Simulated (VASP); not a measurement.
# TmGa3Hg3As2N4 (P1) in VASP: single point with PBE

Aim: the single point of TmGa3Hg3As2N4 with PBE.

Program: VASP 6.6.1. These are calculated values, not measurements. Logs are shortened: lines on timing, memory, paths and dates and some standing lists are left out, and cuts for length are marked.

## 1. The cell of the first run

The typed cell holds 13 atoms: a = 3.214 Å, b = 8.382 Å, c = 9.823 Å, α = 85.10°, β = 81.21°, γ = 79.91°.

## 2. Single point, PBE (atoms taken out)

INCAR reads:

```
  PREC = Accurate
  ENCUT = 600
  EDIFF = 1E-6
  ISMEAR = 0
  SIGMA = 0.1
  LREAL = F
  LASPH = T
  NELM = 200
  ALGO = Normal
  ISIF = 2
  LWAVE = F
  LCHARG = F
  GGA = PE
  NBANDS = 69
  GGA_COMPAT = F
  LMAXMIX = 6
  KPAR = 4
```

KPOINTS reads:

```
Automatic mesh
0
Gamma
  10 4 4
```

POSCAR reads:

```
TmGa3Hg3As2N4
1.0
    3.2137475086     -0.0028149555      0.0225472362
    1.4759691935      8.2508056029     -0.0037311882
    1.4332167400      0.5997843266      9.6991318100
Tm Ga Hg As N
1 3 3 2 4
Direct
    0.7545965250      0.9388556738      0.0431423146
    0.0359856008      0.3179125098      0.0616477931
    0.9632883916      0.6929883904      0.8500896589
    0.6331510505      0.3447049909      0.8242539758
    0.8564759357      0.3077690902      0.4139770747
    0.3131068278      0.6319440873      0.2308628224
    0.0558371068      0.7879297729      0.5856285933
    0.1409005393      0.9215016865      0.3096216713
    0.7997333570      0.1513888840      0.6413336182
    0.0558921185      0.4612699130      0.8753654568
    0.9047553488      0.4389462358      0.2220590894
    0.3717207070      0.8030184854      0.9356763171
    0.6145564913      0.2017702800      0.0063416143
```

Potentials or basis: VASP PAW PBE potentials, release 64 (Tm_3, Ga_d, Hg, As, N), 4f in core.

Command:

```
cat potpaw_PBE.64/Tm_3/POTCAR potpaw_PBE.64/Ga_d/POTCAR potpaw_PBE.64/Hg/POTCAR potpaw_PBE.64/As/POTCAR potpaw_PBE.64/N/POTCAR > POTCAR
mpirun -np 4 vasp_std > vasp.out
```

OUTCAR:

```text
PREC = Accurate
   ENCUT = 600
   EDIFF = 1E-6
   ISMEAR = 0
   LREAL = F
   LASPH = T
   NELM = 200
   ISIF = 2
   GGA = PE

 ion  position               nearest neighbor table
   1  0.755  0.939  0.043-  13 2.18  12 2.24  12 2.26   3 2.84   8 3.04   8 3.05   6 3.42   6 3.44

   2  0.036  0.318  0.062-  11 1.90  13 1.96  13 1.96  10 2.10   4 2.80   4 2.81
   3  0.963  0.693  0.850-  10 1.91  12 2.04  12 2.05   7 2.64   1 2.84
   4  0.633  0.345  0.824-  10 1.95  10 1.95  13 2.07   9 2.46   2 2.80   2 2.81
   5  0.856  0.308  0.414-  11 2.10   9 2.49   6 3.48   6 3.54
   6  0.313  0.632  0.231-  11 2.27  11 2.27   8 2.55   1 3.42   1 3.44   5 3.48   5 3.54   7 3.75

   7  0.056  0.788  0.586-   3 2.64   8 2.84   9 3.09   6 3.75
   8  0.141  0.922  0.310-   6 2.55   7 2.84   1 3.04   1 3.05
   9  0.800  0.151  0.641-   4 2.46   5 2.49   7 3.09
  10  0.056  0.461  0.875-   3 1.91   4 1.95   4 1.95   2 2.10
  11  0.905  0.439  0.222-   2 1.90   5 2.10   6 2.27   6 2.27
  12  0.372  0.803  0.936-   3 2.04   3 2.05   1 2.24   1 2.26
  13  0.615  0.202  0.006-   2 1.96   2 1.96   4 2.07   1 2.18

  Warning from LATTYP: Got some problem with cell dimensions!
  Tried to take original basis but could not verify dimensions!
  LATTYP: Found a triclinic cell.
 ALAT       =     9.6274980822
 B/A-ratio  =     1.2834692371
 C/A-ratio  =     0.3338175513
 COS(alpha) =     0.0025915214
 COS(beta)  =     0.5150846345
 COS(gamma) =     0.5332091380

  Lattice vectors:

 A1 = (  -4.9515258237,   8.2564355139,  -0.0488256606)
 A2 = (   0.0427524535,   7.6510212763,  -9.7028629982)
 A3 = (  -3.2137475086,   0.0028149555,  -0.0225472362)

Analysis of symmetry for initial positions (statically):
=====================================================================
 Subroutine PRICEL returns:
 Original cell was already a primitive cell.

 Routine SETGRP: Setting up the symmetry group for a
 triclinic supercell.

 Subroutine GETGRP returns: Found  1 space group operations
 (whereof  1 operations were pure point group operations)
 out of a pool of  2 trial point group operations.

The static configuration has the point symmetry C_1 .

Analysis of symmetry for dynamics (positions and initial velocities):
=====================================================================
 Subroutine PRICEL returns:
 Original cell was already a primitive cell.

 Routine SETGRP: Setting up the symmetry group for a
 triclinic supercell.

 Subroutine GETGRP returns: Found  1 space group operations
 (whereof  1 operations were pure point group operations)
 out of a pool of  2 trial point group operations.

The dynamic configuration has the point symmetry C_1 .

 Subroutine INISYM returns: Found  1 space group operations
 (whereof  1 operations are pure point group operations),
 and found     1 'primitive' translations

----------------------------------------------------------------------------------------

                                     Primitive cell

  volume of cell :     256.9831

  direct lattice vectors                    reciprocal lattice vectors
     3.213747509 -0.002814955  0.022547236     0.311413071 -0.055727278 -0.042570622
     1.475969194  8.250805603 -0.003731188     0.000158867  0.121168468 -0.007516409
     1.433216740  0.599784327  9.699131810    -0.000723870  0.000176160  0.103198083

  length of vectors
     3.213827835  8.381783347  9.822780122     0.319211353  0.121401479  0.103200772

  position of ions in fractional coordinates (direct lattice)
     0.754596525  0.938855674  0.043142315
     0.035985601  0.317912510  0.061647793
     0.963288392  0.692988390  0.850089659
     0.633151050  0.344704991  0.824253976
     0.856475936  0.307769090  0.413977075
     0.313106828  0.631944087  0.230862822
     0.055837107  0.787929773  0.585628593
     0.140900539  0.921501687  0.309621671
     0.799733357  0.151388884  0.641333618
     0.055892118  0.461269913  0.875365457
     0.904755349  0.438946236  0.222059089
     0.371720707  0.803018485  0.935676317
     0.614556491  0.201770280  0.006341614

  ion indices of the primitive-cell ions
   primitive index   ion index
                 1           1
                 2           2
                 3           3
                 4           4
                 5           5
                 6           6
                 7           7
                 8           8
                 9           9
                10          10
                11          11
                12          12
                13          13

----------------------------------------------------------------------------------------

 KPOINTS: Automatic mesh

Automatic generation of k-mesh.
 Grid dimensions read from file:
 generate k-points for:   10    4    4

 Generating k-lattice:

  Cartesian coordinates                     Fractional coordinates (reciprocal lattice)
     0.031141307 -0.005572728 -0.004257062     0.100000000 -0.000000000 -0.000000000
     0.000039717  0.030292117 -0.001879102     0.000000000  0.250000000  0.000000000
    -0.000180968  0.000044040  0.025799521    -0.000000000  0.000000000  0.250000000

  Length of vectors
     0.031921135  0.030350370  0.025800193

  Shift w.r.t. Gamma in fractional coordinates (k-lattice)
     0.000000000  0.000000000  0.000000000

 Subroutine IBZKPT returns following result:
 ===========================================

 Found     84 irreducible k-points:

 Following reciprocal coordinates:
            Coordinates               Weight
  0.000000  0.000000  0.000000      1.000000
  0.100000  0.000000 -0.000000      2.000000
  0.200000  0.000000 -0.000000      2.000000
  0.300000 -0.000000 -0.000000      2.000000
  0.400000 -0.000000 -0.000000      2.000000
  0.500000  0.000000 -0.000000      1.000000
[... 16 lines left out ...]
 -0.000000  0.000000  0.250000      2.000000
  0.100000 -0.000000  0.250000      2.000000
 [... further k-points ...]
   k-points           NKPTS =     84   k-points in BZ     NKDIM =     84   number of bands    NBANDS=     69
   number of dos      NEDOS =    301   number of ions     NIONS =     13
   total plane-waves  NPLWV = 156800
   dimension x,y,z NGX =    28 NGY =   70 NGZ =   80
   dimension x,y,z NGXF=    56 NGYF=  140 NGZF=  160
   ions per type =               1   3   3   2   4
   NGX,Y,Z   is equivalent  to a cutoff of  14.48, 13.88, 13.54 a.u.
   NGXF,Y,Z  is equivalent  to a cutoff of  28.97, 27.77, 27.08 a.u.
 SYSTEM =  unknown system
   PREC   = accura    normal or accurate (medium, high low for compatibility)
   ISTART =      0    job   : 0-new  1-cont  2-samecut
   ICHARG =      2    charge: 1-file 2-atom 10-const
   ISPIN  =      1    spin polarized calculation?
   LNONCOLLINEAR =      F non collinear calculations
   LSORBIT =      F    spin-orbit coupling
   LASPH  =      T    aspherical Exc in radial PAW
   ENCUT  =  600.0 eV  44.10 Ry    6.64 a.u.   6.42 16.74 19.62*2*pi/ulx,y,z
   NELM   =    200;   NELMIN=  2; NELMDL= -5     # of ELM steps
   EDIFF  = 0.1E-05   stopping-criterion for ELM
   LREAL  =      F    real-space projection
   EDIFFG = 0.1E-04   stopping-criterion for IOM
   NSW    =      0    number of steps for IOM
   IBRION =     -1    ionic relax: 0-MD 1-quasi-New 2-CG
   NFREE  =      0    steps in history (QN), initial steepest desc. (CG)
   ISIF   =      2    stress and relaxation
   ISYM   =      2    0-nonsym 1-usesym 2-fastsym
   POTIM  = 0.5000    time-step for ionic-motion
   TEBEG  =    0.0;   TEEND  =   0.0 temperature during run
   PSTRESS=    0.0 pullay stress
   NELECT =     114.0000    total number of electrons
   NUPDOWN=      -1.0000    fix difference up-down
   EMIN   =  10.00;   EMAX   =-10.00  energy-range for DOS
   EFERMI =   0.00;   METHOD = LEGACY
   ISMEAR =     0;   SIGMA  =   0.10  broadening in eV -4-tet -1-fermi 0-gaus
   EFERMI_NEDOS =   21; number of points for ismear=-14 and -15
   IALGO  =     38    algorithm
   IMIX   =      4    mixing-type and parameters
     AMIX     =   0.40;   BMIX     =  1.00
     AMIX_MAG =   1.60;   BMIX_MAG =  1.00
  volume/ion in A,a.u.               =      19.77       133.40
  Fermi-wavevector in a.u.,A,eV,Ry     =   1.248557  2.359430 21.210039  1.558894
  Thomas-Fermi vector in A             =   2.382638
   LORBIT       =      0    0 simple, 1 ext, 2 COOP (PROOUT), +10 PAW based schemes
   GGA     = PE    functional components
   LHFCALC =     F    Hartree Fock is set to
   AEXX    =    0.0000 exact exchange contribution
   IVDW    =     0    specifies the selected vdW correction
   LEPSILON=     F    determine dielectric tensor
   LRPA    =     F    only Hartree local field effects (RPA)
 non-spin polarized calculation
 Gauss-broadening in eV      SIGMA  =   0.10
  energy-cutoff  :      600.00
  volume of cell :      256.98
 maximum number of plane-waves:      8626
 NGX is ok and might be reduce to    28
   NGX = 13   NGY = 33   NGZ = 39

 number of electron     114.0000005 magnetization

 Free energy of the ion-electron system (eV)
  ---------------------------------------------------
  ext. energy  EPLUGINS =         0.00000000
  ---------------------------------------------------
  free energy    TOTEN  =       -57.62027107 eV

  energy without entropy =      -57.60811582  energy(sigma->0) =      -57.61419344

 E-fermi :   2.8254     XC(G=0):  -9.8189

 val. band max:        2.8214432745   @ k =  -0.0000   0.0000   0.5000
 cond. band min:       2.8278263208   @ k =   0.2000   0.0000  -0.0000
 fundamental gap:      0.0063830462
 Fermi energy:         2.8254209392

 k-point     1 :       0.0000    0.0000    0.0000
  band No.  band energies     occupation
      1     -22.0120      2.00000
      2     -21.8984      2.00000
      3     -21.6045      2.00000
      4     -13.0503      2.00000
      5     -12.4877      2.00000
      6     -12.1600      2.00000
[... 61 lines left out ...]
     68       7.5517      0.00000
     69       8.2921      0.00000
[... 1654 lines left out ...]
     68       7.6708      0.00000
     69       8.1591      0.00000

 [... further k-points ...]

------------------------ aborting loop because EDIFF is reached ----------------------------------------

  FORCE on cell =-STRESS in cart. coord.  units (eV):
  Direction    XX          YY          ZZ          XY          YZ          ZX
  --------------------------------------------------------------------------------------
  -------------------------------------------------------------------------------------
  Total        0.6714579      0.9287241      0.7396404      0.0110678     -0.2159765      0.0074608
  in kB        4.1862472      5.7901894      4.6113352      0.0690029     -1.3465193      0.0465150
  external PRESSURE =       4.8625906 kB  Pullay stress =       0.0000000 kB

 VOLUME and BASIS-vectors are now :
 -----------------------------------------------------------------------------
  energy-cutoff  :      600.00
  volume of cell :      256.98
      direct lattice vectors                 reciprocal lattice vectors
     3.213747509 -0.002814955  0.022547236     0.311413071 -0.055727278 -0.042570622
     1.475969194  8.250805603 -0.003731188     0.000158867  0.121168468 -0.007516409
     1.433216740  0.599784327  9.699131810    -0.000723870  0.000176160  0.103198083

 POSITION                                       TOTAL-FORCE (eV/Angst)
 -----------------------------------------------------------------------------------
      3.87264      7.77007      0.43195         0.013959     -0.044670      0.060793
      0.67323      2.65991      0.59756         0.003643      0.009746      0.019816
      5.33696      6.22487      8.26427        -0.000464     -0.012842      0.009477
      3.72490      3.33669      8.00754        -0.002525      0.017166     -0.007807
      3.80007      2.78523      4.03338        -0.009326     -0.052319      0.096910
      2.26985      5.35163      2.24387        -0.003191      0.042278      0.000764
      2.18174      6.85215      5.67841        -0.000346     -0.005985      0.000828
      2.25668      7.78844      3.00280         0.001034      0.056497      0.029712
      3.71276      1.63149      6.23785         0.000784     -0.041407      0.053454
      2.11503      4.33072      8.48982         0.000761      0.019732     -0.017040
      3.87379      3.75230      2.17254         0.011524     -0.027727     -0.156779
      3.72087      7.18571      9.08063        -0.008388     -0.071113     -0.073823
      2.28193      1.66684      0.07461        -0.007467      0.110644     -0.016306
 -----------------------------------------------------------------------------------
    total drift:                                0.000564      0.000624      0.001074

  FREE ENERGIE OF THE ION-ELECTRON SYSTEM (eV)
  ---------------------------------------------------
  free  energy   TOTEN  =       -57.6202710688 eV

  energy  without entropy=      -57.6081158153  energy(sigma->0) =      -57.61419344
```

Run time: 13 min. Hardware: 4 MPI ranks of Intel Xeon Platinum 8259CL at 2.50GHz (Skylake/Cascade Lake), shared host; peak memory 1.6 GiB.

Results:

```
Free energy            : -57.6203 eV
Pressure               : 0.5 GPa
Largest force          : 0.160 eV/Å
Band gap on the k mesh : zero (bands 57 and 58 overlap by 2.06 eV)
```

Forces on the atoms (eV/Å):
```
Tm   0.014 -0.045  0.061
Ga   0.004  0.010  0.020
Ga   0.000 -0.013  0.009
Ga  -0.003  0.017 -0.008
Hg  -0.009 -0.052  0.097
Hg  -0.003  0.042  0.001
Hg   0.000 -0.006  0.001
As   0.001  0.056  0.030
As   0.001 -0.041  0.053
N    0.001  0.020 -0.017
N    0.012 -0.028 -0.157
N   -0.008 -0.071 -0.074
N   -0.007  0.111 -0.016
```

Caveat: the cell differs from its parent crystal (atoms taken out); spin-orbit coupling is left out, which moves the levels of the heavy elements; the 4f electrons are frozen in the core, so they carry no moment and show no levels; the run has no spin polarisation.
